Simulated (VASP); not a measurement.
# Hf4Si3O16 (a cell with a defect) in VASP: notebook, part 2 of 2

VASP 6.6.1.

## 3. Single point, PBE

Input file INCAR:

```
SYSTEM = Hf4Si3O16
ALGO = Normal
EDIFF = 1E-6
ENCUT = 520
GGA = PE
GGA_COMPAT = .False.
ISIF = 2
ISMEAR = -1
LASPH = .True.
LCHARG = .True.
LELF = .True.
LREAL = .False.
LVHAR = .True.
LWAVE = .False.
NBANDS = 91
NELECT = 152.0
NELM = 120
PREC = Accurate
SIGMA = 0.01
```

Input file KPOINTS:

```
k-points
0
Gamma
  1 1 1
  0 0 0
```

Input file POSCAR:

```
Hf4Si3O16
1.0
    6.6465279200      0.0000000000      0.0000000000
    0.0000000000      6.6465279200      0.0000000000
    0.0000000000      0.0000000000      6.0147349600
Hf Si O
4 3 16
Direct
   -0.0060541384      0.0013944123      0.0259748769
    0.5034132167      0.5018492422      0.4357857856
    0.0693541057      0.5013768151      0.1679154621
    0.5027017174      0.0017333862      0.7384997061
   -0.4272527001      0.5016784764      0.9206530357
    0.5064047034      0.0017335367      0.2497501569
   -0.0018128262      0.0017610699      0.5040885459
   -0.0306517933      0.8133363863      0.3376275120
    0.4825170433      0.2772945547      0.8475740052
    0.2154678378      0.5016213037      0.4839652984
    0.6801509080      0.0015903040      0.0660421453
    0.2961445470      0.0014789677      0.1308250497
    0.7126903034      0.5015361464      0.6783085252
   -0.0307888573      0.1901442400      0.3376567735
    0.4824755178      0.7259673108      0.8471141345
    0.3721621318      0.5018382590      0.1171210377
    0.8250101506      0.0017061540      0.6956121970
    0.0551582728      0.7197670810      0.9402409312
    0.5376044520      0.1875082773      0.4182811074
    0.0552992486      0.2831687496      0.9404635512
    0.5377944760      0.8160037941      0.4183200119
    0.2118196172      0.0017505380      0.6287922951
    0.7295285687      0.5017627309      0.1385691981
```

Potentials or basis: VASP PAW PBE potentials, release 64 (Hf_pv, Si, O).

Run with:

```sh
$ cat potpaw_PBE.64/Hf_pv/POTCAR potpaw_PBE.64/Si/POTCAR potpaw_PBE.64/O/POTCAR > POTCAR
$ mpirun -np 1 vasp_gam > vasp.out
```

OUTCAR:

```text
SYSTEM = Hf4Si3O16
   EDIFF = 1E-6
   ENCUT = 520
   GGA = PE
   ISIF = 2
   ISMEAR = -1
   LASPH = .True.
   LREAL = .False.
   NELECT = 152.0
   NELM = 120
   PREC = Accurate

 ion  position               nearest neighbor table
   1  0.994  0.001  0.026-  18 1.98  20 1.98  11 2.10  12 2.11   8 2.26  14 2.26  17 2.28  22 2.79
                             7 2.88   7 3.14   3 3.47   3 3.47   6 3.51   4 3.69   4 3.80
   2  0.503  0.502  0.436-  10 1.94  13 2.02  21 2.10  19 2.10  16 2.11  23 2.34  15 2.89   9 2.90
                             5 2.95   5 3.13   3 3.30   6 3.51   6 3.51   4 3.79   4 3.79
   3  0.069  0.501  0.168-  20 2.00  18 2.00  16 2.04  10 2.13  23 2.27  14 2.40   8 2.40   2 3.30
                             1 3.47   1 3.47
   4  0.503  0.002  0.738-   9 1.95  15 1.95  22 2.04  17 2.16  11 2.30  21 2.30  19 2.30  12 2.73
                             6 2.94   6 3.08   1 3.69   2 3.79   2 3.79   1 3.80
   5  0.573  0.502  0.921-   9 1.67  15 1.67  23 1.67  13 1.73  16 1.78   2 2.95   2 3.13
   6  0.506  0.002  0.250-  12 1.57  11 1.60  19 1.61  21 1.61   4 2.94   4 3.08   2 3.51   2 3.51
                             1 3.51
   7  0.998  0.002  0.504-  22 1.61  14 1.61   8 1.61  17 1.63   1 2.88   1 3.14
   8  0.969  0.813  0.338-   7 1.61   1 2.26   3 2.40
   9  0.483  0.277  0.848-   5 1.67   4 1.95   2 2.90
  10  0.215  0.502  0.484-   2 1.94   3 2.13
  11  0.680  0.002  0.066-   6 1.60   1 2.10   4 2.30
  12  0.296  0.001  0.131-   6 1.57   1 2.11   4 2.73
  13  0.713  0.502  0.678-   5 1.73   2 2.02
  14  0.969  0.190  0.338-   7 1.61   1 2.26   3 2.40
  15  0.482  0.726  0.847-   5 1.67   4 1.95   2 2.89
  16  0.372  0.502  0.117-   5 1.78   3 2.04   2 2.11
  17  0.825  0.002  0.696-   7 1.63   4 2.16   1 2.28
  18  0.055  0.720  0.940-   1 1.98   3 2.00
  19  0.538  0.188  0.418-   6 1.61   2 2.10   4 2.30
  20  0.055  0.283  0.940-   1 1.98   3 2.00
  21  0.538  0.816  0.418-   6 1.61   2 2.10   4 2.30
  22  0.212  0.002  0.629-   7 1.61   4 2.04   1 2.79
  23  0.730  0.502  0.139-   5 1.67   3 2.27   2 2.34

  LATTYP: Found a simple tetragonal cell.
 ALAT       =     6.6465279200
 C/A-ratio  =     0.9049439094

  Lattice vectors:

[... 174 lines left out ...]
   LHFCALC =     F    Hartree Fock is set to
   AEXX    =    0.0000 exact exchange contribution
   IVDW    =     0    specifies the selected vdW correction
   LEPSILON=     F    determine dielectric tensor
   LRPA    =     F    only Hartree local field effects (RPA)
 non-spin polarized calculation
  energy-cutoff  :      520.00
  volume of cell :      265.71
 maximum number of plane-waves:      3592
 NGX is ok and might be reduce to    50
   NGX = 25   NGY = 25   NGZ = 23

 number of electron     151.9999992 magnetization

 Free energy of the ion-electron system (eV)
  ---------------------------------------------------
  ext. energy  EPLUGINS =         0.00000000
  ---------------------------------------------------
  free energy    TOTEN  =      -182.47172624 eV

  energy without entropy =     -182.47172624  energy(sigma->0) =     -182.47172624

 E-fermi :   3.5376     XC(G=0): -10.8077

 val. band max:        3.2319608148   @ k =   0.0000   0.0000   0.0000
 cond. band min:       7.7685806138   @ k =   0.0000   0.0000   0.0000
 fundamental gap:      4.5366197991
 Fermi energy:         3.5376094931

 k-point     1 :       0.0000    0.0000    0.0000
  band No.  band energies     occupation
      1     -27.3607      2.00000
      2     -27.3238      2.00000
      3     -27.2900      2.00000
      4     -26.9132      2.00000
      5     -26.8770      2.00000
      6     -26.8561      2.00000
[... 80 lines left out ...]
     87       9.1780      0.00000
     88       9.4677      0.00000
 [bands above 88 left out]

------------------------ aborting loop because EDIFF is reached ----------------------------------------

  FORCE on cell =-STRESS in cart. coord.  units (eV):
  Direction    XX          YY          ZZ          XY          YZ          ZX
  --------------------------------------------------------------------------------------
  -------------------------------------------------------------------------------------
  Total       42.4600862     45.0250689     51.3734540      0.0008088     -0.0116004     -6.1955099
  in kB      256.0267202    271.4931063    309.7727324      0.0048771     -0.0699482    -37.3578155
  external PRESSURE =     279.0975196 kB  Pullay stress =       0.0000000 kB

 VOLUME and BASIS-vectors are now :
 -----------------------------------------------------------------------------
  energy-cutoff  :      520.00
  volume of cell :      265.71
      direct lattice vectors                 reciprocal lattice vectors
     6.646527920  0.000000000  0.000000000     0.150454495  0.000000000  0.000000000
     0.000000000  6.646527920  0.000000000     0.000000000  0.150454495  0.000000000
     0.000000000  0.000000000  6.014734960     0.000000000  0.000000000  0.166258365

 POSITION                                       TOTAL-FORCE (eV/Angst)
 -----------------------------------------------------------------------------------
      6.60629      0.00927      0.15623         0.030347     -0.002761      0.035807
      3.34595      3.33555      2.62114         0.001858     -0.003864     -0.056872
      0.46096      3.33242      1.00997         0.059361      0.007407     -0.062346
      3.34122      0.01152      4.44188        -0.016452     -0.004649      0.015813
      3.80678      3.33442      5.53748        -0.027849      0.003073      0.023073
      3.36583      0.01152      1.50218         0.004309     -0.002337      0.001352
[... 15 lines left out ...]
      1.40786      0.01163      3.78202         0.164115     -0.000299      0.070813
      4.84883      3.33498      0.83346         0.080819     -0.000707      0.091063
 -----------------------------------------------------------------------------------
    total drift:                               -0.000233      0.001576      0.000365

  FREE ENERGIE OF THE ION-ELECTRON SYSTEM (eV)
  ---------------------------------------------------
  free  energy   TOTEN  =      -182.4717262450 eV

  energy  without entropy=     -182.4717262450  energy(sigma->0) =     -182.47172624
```

OSZICAR:

```text
N       E                     dE             d eps       ncg     rms          rms(c)
DAV:   1     0.145977050965E+04    0.14598E+04   -0.99810E+04   182   0.173E+03
DAV:   2    -0.120785692143E+03   -0.15806E+04   -0.15504E+04   233   0.447E+02
DAV:   3    -0.219913195409E+03   -0.99128E+02   -0.98550E+02   204   0.111E+02
DAV:   4    -0.221942255735E+03   -0.20291E+01   -0.20230E+01   228   0.172E+01
DAV:   5    -0.221976489862E+03   -0.34234E-01   -0.34205E-01   212   0.210E+00    0.121E+02
DAV:   6    -0.182607285350E+03    0.39369E+02   -0.19967E+02   204   0.457E+01    0.996E+01
DAV:   7    -0.182488471082E+03    0.11881E+00   -0.84419E+00   220   0.113E+01    0.599E+01
DAV:   8    -0.182526271181E+03   -0.37800E-01   -0.10604E+00   228   0.465E+00    0.116E+01
DAV:   9    -0.182468910117E+03    0.57361E-01   -0.21561E-01   220   0.206E+00    0.335E+00
DAV:  10    -0.182471313457E+03   -0.24033E-02   -0.35716E-02   212   0.731E-01    0.475E-01
DAV:  11    -0.182471179319E+03    0.13414E-03   -0.43026E-03   212   0.309E-01    0.377E-01
DAV:  12    -0.182471639116E+03   -0.45980E-03   -0.10868E-03   220   0.130E-01    0.108E-01
DAV:  13    -0.182471687887E+03   -0.48771E-04   -0.21636E-04   236   0.662E-02    0.913E-02
DAV:  14    -0.182471723954E+03   -0.36067E-04   -0.64017E-05   204   0.332E-02    0.187E-02
DAV:  15    -0.182471724774E+03   -0.82042E-06   -0.11924E-05   212   0.139E-02    0.111E-02
DAV:  16    -0.182471725861E+03   -0.10870E-05   -0.19207E-06   156   0.625E-03    0.732E-03
DAV:  17    -0.182471726245E+03   -0.38409E-06   -0.10486E-06   132   0.443E-03
   1 F= -.18247173E+03 E0= -.18247173E+03  d E =-.336403E-13
```

stdout:

```text
POSCAR found type information on POSCAR HfSiO
 POSCAR found :  3 types and      23 ions
 scaLAPACK will be used
 -----------------------------------------------------------------------------
|                                                                             |
|                                                                             |
|     You have a (more or less) 'large supercell' and for larger cells it     |
|     might be more efficient to use real-space projection operators.         |
|     Therefore, try LREAL= Auto in the INCAR file.                           |
|     Mind: For very accurate calculation, you might also keep the            |
|     reciprocal projection scheme (i.e. LREAL=.FALSE.).                      |
|                                                                             |
 -----------------------------------------------------------------------------

 LDA part: xc-table for (Slater+PW92), standard interpolation
 POSCAR, INCAR and KPOINTS ok, starting setup
 FFT: planning ... GRIDC
 FFT: planning ... GRID_SOFT
 FFT: planning ... GRID
 WAVECAR not read
 entering main loop
 the old and the new charge density differ
 old charge density:   148.00000 new  152.00000
    0.121E+02
```

It took 55 s on 1 thread of Intel Xeon 8481C, shared host; peak memory 0.32 GiB.

What came out:

```
Free energy   : -182.4717 eV
Largest force : 0.199 eV/Å
```

Forces on the atoms (eV/Å):
```
Hf   0.030 -0.003  0.036
Hf   0.002 -0.004 -0.057
Hf   0.059  0.007 -0.062
Hf  -0.016 -0.005  0.016
Si  -0.028  0.003  0.023
Si   0.004 -0.002  0.001
Si   0.015 -0.004  0.043
O    0.018 -0.060 -0.134
O    0.014 -0.178 -0.080
O    0.066  0.000 -0.126
O    0.133  0.001 -0.112
O   -0.182  0.002 -0.080
O   -0.084  0.000 -0.136
O    0.021  0.063 -0.135
O    0.015  0.177 -0.079
O   -0.104  0.000  0.151
O   -0.104  0.001  0.111
O   -0.029  0.039  0.143
O   -0.025  0.134  0.091
O   -0.026 -0.036  0.133
O   -0.025 -0.133  0.093
O    0.164  0.000  0.071
O    0.081 -0.001  0.091
```

Caveat: the k points lie up to 1.04 Å⁻¹ apart, too coarse for converged energies, forces and pressures; the cell carries a net charge on a neutralising background, which shifts energy and pressure; the cell is charged against a uniform background, so pressure and absolute levels hang on convention; spin-orbit coupling is left out, which moves the levels of the heavy elements.
